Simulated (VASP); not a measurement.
Write the native input for VASP 6.6.1 that does the following.

```yaml
Task: single point
Functional: r2SCAN
Potentials_or_basis: VASP PAW PBE potentials, release 64 (Ir)
Cutoff: 520 eV
k_mesh: 18 × 18 × 6
Occupations: gaussian, width 0.1 eV
Spin: no spin polarisation
Dipole_correction: no
Further_INCAR_settings: ALGO = Normal; EDIFF = 1e-06; NBANDS = 26
```

Ir:

```xyz
4
Lattice="2.7203 0.0000 0.0000 -1.3602 2.3559 0.0000 0.0000 0.0000 8.8811" Properties=species:S:1:pos:R:3 pbc="T T T"
Ir    0.0000    0.0000    0.0000
Ir    0.0000    1.5706    2.2203
Ir    0.0000    0.0000    4.4405
Ir    1.3602    0.7853    6.6608
```

This isn't the form of Ir at room conditions, which is fcc.

The input as run:

POSCAR

```
Ir
1.0
    2.7203055325      0.0000000000      0.0000000000
   -1.3601527662      2.3558536972      0.0000000000
    0.0000000000      0.0000000000      8.8810784091
Ir
4
Direct
    0.0000000000      0.0000000000      0.0000000000
    0.3333333333      0.6666666667      0.2500000000
    0.0000000000      0.0000000000      0.5000000000
    0.6666666667      0.3333333333      0.7500000000
```

INCAR.step1

```
SYSTEM = Ir
ALGO     = Normal         ! electronic algorithm
EDIFF    = 1E-4           ! SCF threshold, eV
ENCUT    = 520            ! plane-wave cutoff, eV
GGA      = PE             ! functional
ISMEAR   = 0              ! smearing method
LASPH    = .True.         ! aspherical terms in the spheres
LCHARG   = .False.        ! write CHGCAR
LREAL    = .False.        ! projectors in reciprocal space
LWAVE    = .True.         ! write WAVECAR
NBANDS   = 26             ! bands
NELM     = 100            ! most SCF steps
PREC     = Accurate       ! precision mode
SIGMA    = 0.1            ! smearing width, eV
```

INCAR.step2

```
SYSTEM = Ir
ALGO     = Normal         ! electronic algorithm
EDIFF    = 1E-6           ! SCF threshold, eV
ENCUT    = 520            ! plane-wave cutoff, eV
ISIF     = 2              ! what is computed and relaxed
ISMEAR   = 0              ! smearing method
ISTART   = 1            
LASPH    = .True.         ! aspherical terms in the spheres
LCHARG   = .False.        ! write CHGCAR
LMIXTAU  = .True.       
LREAL    = .False.        ! projectors in reciprocal space
LWAVE    = .False.        ! write WAVECAR
METAGGA  = R2SCAN         ! meta-GGA
NBANDS   = 26             ! bands
NELM     = 100            ! most SCF steps
PREC     = Accurate       ! precision mode
SIGMA    = 0.1            ! smearing width, eV
```

KPOINTS

```
k-points
0
Gamma
  18 18 6
  0 0 0
```

Potentials or basis: VASP PAW PBE potentials, release 64 (Ir).

Launch:

```sh
$ cat potpaw_PBE.64/Ir/POTCAR > POTCAR
$ cp INCAR.step1 INCAR
$ mpirun -np 1 vasp_std > vasp.out
$ cp INCAR.step2 INCAR
$ mpirun -np 1 vasp_std > vasp.out
```

It gave:

```
Pressure               : 2.5 GPa
Band gap on the k mesh : zero (bands 18 and 19 overlap by 2.63 eV)
```

Caveat: the PAW data sets were made with another functional, which shifts forces and pressure a little; spin-orbit coupling is left out, which moves the levels of the heavy elements.

Run time: 12 min on 1 thread of Intel(R) Xeon(R) 6975P-C (Granite Rapids), on a shared host, peak memory 0.29 GiB.
